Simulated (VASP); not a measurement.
# Al2Cu (I4/mcm) in VASP: settings compared, part 2 of 2

VASP 6.6.1. The steps go on from the part before.

## (3) Single point, PBEsol+D4

This run uses another cell than the first one, of 14.14 Å³/atom.

Input file INCAR:

```
PREC     = Accurate       # precision mode
ENCUT    = 520            # plane-wave cutoff, eV
EDIFF    = 1E-6           # SCF threshold, eV
ISMEAR   = -1             # smearing method
SIGMA    = 0.05           # smearing width, eV
LREAL    = F              # projectors in reciprocal space
LASPH    = T              # aspherical terms in the spheres
NELM     = 60             # most SCF steps
ALGO     = Normal         # electronic algorithm
ISIF     = 2              # what is computed and relaxed
LWAVE    = F              # write WAVECAR
LCHARG   = F              # write CHGCAR
GGA      = PS             # functional
IVDW     = 13             # dispersion correction
NBANDS   = 26             # bands
```

Input file KPOINTS:

```
regular mesh
0
Gamma
  7 7 7
```

Input file POSCAR:

```
Al2Cu
1.0
   -2.9747637539      2.9747637539      2.3972559804
    2.9747637539     -2.9747637539      2.3972559804
    2.9747637539      2.9747637539     -2.3972559804
Cu Al
2 4
Direct
    0.2500000000      0.2500000000      0.0000000000
    0.7500000000      0.7500000000      0.0000000000
    0.3413172042      0.1586827958      0.5000000000
    0.8413172042      0.3413172042      0.1826344084
    0.6586827958      0.8413172042      0.5000000000
    0.1586827958      0.6586827958      0.8173655916
```

Potentials or basis: VASP PAW PBE potentials, release 64 (Cu, Al).

Started as:

```sh
$ cat potpaw_PBE.64/Cu/POTCAR potpaw_PBE.64/Al/POTCAR > POTCAR
$ mpirun -np 1 vasp_std > vasp.out
```

OUTCAR:

```text
PREC = Accurate
   ENCUT = 520
   EDIFF = 1E-6
   ISMEAR = -1
   LREAL = F
   LASPH = T
   NELM = 60
   ISIF = 2
   GGA = PS
   IVDW = 13

 ion  position               nearest neighbor table
   1  0.250  0.250  0.000-   2 2.40   2 2.40   6 2.54   4 2.54   6 2.54   4 2.54   3 2.54   3 2.54
                             5 2.54   5 2.54
   2  0.750  0.750  0.000-   1 2.40   1 2.40   6 2.54   4 2.54   6 2.54   4 2.54   5 2.54   5 2.54
                             3 2.54   3 2.54
[... 915 lines left out ...]
  --------------------------------------------------------------------------------------
  -------------------------------------------------------------------------------------
  Total       0.09994     0.09994     0.08373     0.00000     0.00000     0.00000
  in kB       1.88697     1.88697     1.58102     0.00000     0.00000     0.00000
  external pressure =        1.78 kB  Pullay stress =        0.00 kB

 VOLUME and BASIS-vectors are now :
 -----------------------------------------------------------------------------
  energy-cutoff  :      520.00
  volume of cell :       84.86
      direct lattice vectors                 reciprocal lattice vectors
    -2.974763754  2.974763754  2.397255980     0.000000000  0.168080574  0.208571802
     2.974763754 -2.974763754  2.397255980     0.168080574  0.000000000  0.208571802
     2.974763754  2.974763754 -2.397255980     0.168080574  0.168080574  0.000000000

 POSITION                                       TOTAL-FORCE (eV/Angst)
 -----------------------------------------------------------------------------------
      0.00000      0.00000      1.19863         0.000000     -0.000000      0.000000
      0.00000      0.00000      3.59588         0.000000      0.000000      0.000000
      0.94409      2.03068      0.00000         0.000067     -0.000067      0.000000
     -0.94409      2.03068      2.39726        -0.000067     -0.000067      0.000000
      2.03068      0.94409      2.39726        -0.000067      0.000067      0.000000
      3.91885      0.94409     -0.00000         0.000067      0.000067     -0.000000
 -----------------------------------------------------------------------------------
    total drift:                                0.000000     -0.000000      0.000000

  FREE ENERGIE OF THE ION-ELECTRON SYSTEM (eV)
  ---------------------------------------------------
  free  energy   TOTEN  =       -27.4622056854 eV

  energy  without entropy=      -27.4528446426  energy(sigma->0) =      -27.45752516
```

OSZICAR:

```text
N       E                     dE             d eps       ncg     rms          rms(c)
DAV:   1     0.187427719879E+03    0.18743E+03   -0.13659E+04  2080   0.149E+03
DAV:   2    -0.186411029592E+02   -0.20607E+03   -0.19377E+03  2086   0.290E+02
DAV:   3    -0.310575519975E+02   -0.12416E+02   -0.11687E+02  2672   0.909E+01
DAV:   4    -0.314073101321E+02   -0.34976E+00   -0.34794E+00  3188   0.137E+01
DAV:   5    -0.314111879409E+02   -0.38778E-02   -0.38772E-02  3028   0.147E+00    0.230E+01
DAV:   6    -0.373822530350E+02   -0.59711E+01   -0.12106E+02  2498   0.295E+02    0.191E+01
DAV:   7    -0.266072677594E+02    0.10775E+02   -0.32729E+01  2530   0.114E+02    0.479E+00
DAV:   8    -0.260208220217E+02    0.58645E+00   -0.32786E+00  3248   0.389E+01    0.115E+00
DAV:   9    -0.260020709350E+02    0.18751E-01   -0.22165E-01  2618   0.385E+00    0.340E-01
DAV:  10    -0.260065029679E+02   -0.44320E-02   -0.26300E-02  3348   0.380E+00    0.617E-01
DAV:  11    -0.260022530926E+02    0.42499E-02   -0.53512E-03  3246   0.182E+00    0.278E-01
DAV:  12    -0.260008362740E+02    0.14168E-02   -0.54974E-03  3176   0.189E+00    0.265E-02
DAV:  13    -0.260008678842E+02   -0.31610E-04   -0.43094E-04  2686   0.164E-01    0.232E-02
DAV:  14    -0.260008677432E+02    0.14096E-06   -0.11683E-05  2658   0.291E-02    0.170E-02
DAV:  15    -0.260008656125E+02    0.21307E-05   -0.48437E-06  2322   0.609E-02    0.390E-03
DAV:  16    -0.260008656103E+02    0.21946E-08   -0.60433E-07  1490   0.105E-02
   1 F= -.27462206E+02 E0= -.27457525E+02  d E =-.936104E-02
```

stdout:

```text
POSCAR found type information on POSCAR CuAl
 POSCAR found :  2 types and       6 ions
 scaLAPACK will be used
 -----------------------------------------------------------------------------
|                                                                             |
|                                                                             |
|     You enforced a specific xc type in the INCAR file but a different       |
|     I HOPE YOU KNOW WHAT YOU ARE DOING!                                     |
|                                                                             |
 -----------------------------------------------------------------------------

 LDA part: xc-table for (Slater+PW92), standard interpolation
 POSCAR, INCAR and KPOINTS ok, starting setup
 FFT: planning ... GRIDC
 FFT: planning ... GRID_SOFT
 FFT: planning ... GRID
 WAVECAR not read
 entering main loop
```

Run time: 66 s. Hardware: 1 thread of Intel Xeon Platinum 8488C (Sapphire Rapids), shared host; peak memory 0.24 GiB.

Results:

| Property | Result |
| --- | --- |
| Free energy | -27.4622 eV |
| Pressure | 0.2 GPa |
| Band gap on the k mesh | zero (bands 17 and 18 overlap by 3.73 eV) |
| Dispersion energy per atom | -0.244 eV |

Caveat: the PAW data sets were made with another functional, which shifts forces and pressure a little.

## (4) Single point, PBEsol

This run uses another cell than the first one, of 14.46 Å³/atom.

Input file INCAR:

```
SYSTEM = Al2Cu
PREC     = Accurate       ! precision mode
ENCUT    = 520            ! plane-wave cutoff, eV
EDIFF    = 1E-7           ! SCF threshold, eV
ISMEAR   = -1             ! smearing method
SIGMA    = 0.05           ! smearing width, eV
LREAL    = .False.        ! projectors in reciprocal space
LASPH    = .True.         ! aspherical terms in the spheres
NELM     = 80             ! most SCF steps
ALGO     = Normal         ! electronic algorithm
ISIF     = 2              ! what is computed and relaxed
LWAVE    = .False.        ! write WAVECAR
LCHARG   = .False.        ! write CHGCAR
GGA      = PS             ! functional
NBANDS   = 26             ! bands
```

Input file KPOINTS:

```
regular mesh
0
Gamma
  7 7 7
  0 0 0
```

Input file POSCAR:

```
Al2Cu
1.0
   -2.9970744119      2.9970744119      2.4150026092
    2.9970744119     -2.9970744119      2.4150026092
    2.9970744119      2.9970744119     -2.4150026092
Cu Al
2 4
Direct
    0.2500000000      0.2500000000      0.0000000000
    0.7500000000      0.7500000000      0.0000000000
    0.3410910959      0.1589089041      0.5000000000
    0.8410910959      0.3410910959      0.1821821918
    0.6589089041      0.8410910959      0.5000000000
    0.1589089041      0.6589089041      0.8178178082
```

Started as:

```sh
$ cat potpaw_PBE.64/Cu/POTCAR potpaw_PBE.64/Al/POTCAR > POTCAR
$ mpirun -np 1 vasp_std > vasp.out
```

Wall time 69 s (1 thread of Intel Xeon Platinum 8488C (Sapphire Rapids), shared host); peak memory 0.24 GiB.

Results (log left out):

```yaml
Free_energy: -26.0194 eV
Pressure: 0.2 GPa
Band_gap_on_the_k_mesh: zero (bands 17 and 18 overlap by 3.68 eV)
```

Levels at points of the mesh, in eV from the Fermi level:
```tsv
k point	band 14	band 15	band 16	band 17	band 18	band 19	band 20	band 21
(0.00, 0.00, 0.00)	-2.08	-1.53	-1.35	-1.35	-0.95	-0.33	-0.04	1.42
```

Caveat: the PAW data sets were made with another functional, which shifts forces and pressure a little.

## (5) Single point, PBEsol+D3(BJ)

This run uses another cell than the first one, of 14.96 Å³/atom.

Input file INCAR:

```
PREC = Accurate ; ENCUT = 520
EDIFF = 1E-7 ; ISMEAR = -1
SIGMA = 0.05 ; LREAL = False
LASPH = True ; NELM = 100
ALGO = Normal ; ISIF = 2
LWAVE = False ; LCHARG = True
GGA = PS ; IVDW = 12
LELF = True ; LVHAR = True
NBANDS = 26
```

Input file KPOINTS:

```
Automatic mesh
0
Gamma
  7 7 7
```

Input file POSCAR:

```
Al2Cu
1.0
   -3.0335000000      3.0335000000      2.4385000000
    3.0335000000     -3.0335000000      2.4385000000
    3.0335000000      3.0335000000     -2.4385000000
Cu Al
2 4
Direct
    0.2500000000      0.2500000000      0.0000000000
    0.7500000000      0.7500000000      0.0000000000
    0.3419000000      0.1581000000      0.5000000000
    0.8419000000      0.3419000000      0.1838000000
    0.6581000000      0.8419000000      0.5000000000
    0.1581000000      0.6581000000      0.8162000000
```

Started as:

```sh
$ cat potpaw_PBE.64/Cu/POTCAR potpaw_PBE.64/Al/POTCAR > POTCAR
$ mpirun -np 1 vasp_std > vasp.out
```

Run time: 1.8 min. Hardware: 1 thread of Intel Xeon Platinum 8488C (Sapphire Rapids), shared host; peak memory 0.28 GiB.

It converged, with:

- Free energy: -28.2066 eV
- Pressure: -7.2 GPa
- Largest force: 0.066 eV/Å
- Band gap on the k mesh: zero (bands 17 and 18 overlap by 3.68 eV)
- Dispersion energy per atom: -0.369 eV

Forces in eV/Å, atoms in the order of the input:
```
Cu   0.000  0.000  0.000
Cu   0.000  0.000  0.000
Al   0.047 -0.047  0.000
Al  -0.047 -0.047  0.000
Al  -0.047  0.047  0.000
Al   0.047  0.047  0.000
```

Stress tensor (GPa, compression positive):
```
-7.32  0.00  0.00
 0.00 -7.32  0.00
 0.00  0.00 -7.07
```

Levels at points of the mesh, in eV from the Fermi level:
| k point | band 13 | band 14 | band 15 | band 16 | band 17 | band 18 | band 19 | band 20 | band 21 | band 22 |
| --- | --- | --- | --- | --- | --- | --- | --- | --- | --- | --- |
| (0.00, 0.00, 0.00) | -3.00 | -2.06 | -1.42 | -1.25 | -1.25 | -0.91 | -0.45 | -0.03 | 1.34 | 1.34 |

Caveat: three body term missing; the cell stands under tension; the PAW data sets were made with another functional, which shifts forces and pressure a little.

## (6) The runs side by side

| level | cell | gap on the mesh (eV) | pressure (GPa) |
| --- | --- | --- | --- |
| PBEsol+D3(BJ) | a = 4.826 Å, angles 104.2, 104.2, 120.6°, 6 atoms, atomic positions A | none | -0.6 |
| PBEsol+D4 | a = 4.842 Å, angles 104.2, 104.2, 120.6°, 6 atoms, atomic positions B | none | 0.2 |
| PBEsol | a = 4.878 Å, angles 104.2, 104.2, 120.7°, 6 atoms, atomic positions C | none | 0.2 |
| PBEsol+D3(BJ) | a = 4.935 Å, angles 104.1, 104.1, 120.8°, 6 atoms, atomic positions D | none | -7.2 |

Alike in all rows: task single point; potentials or basis VASP PAW PBE potentials, release 64 (Cu, Al); no spin polarisation; k mesh 7 × 7 × 7; cutoff (eV) 520; smearing fermi-dirac 0.05 eV.

Caveats: the PAW data sets were made with another functional, which shifts forces and pressure a little; three body term missing (at least some runs); the cell stands under tension (at least some runs).

Absolute energies hang on the potentials; compare differences alone.
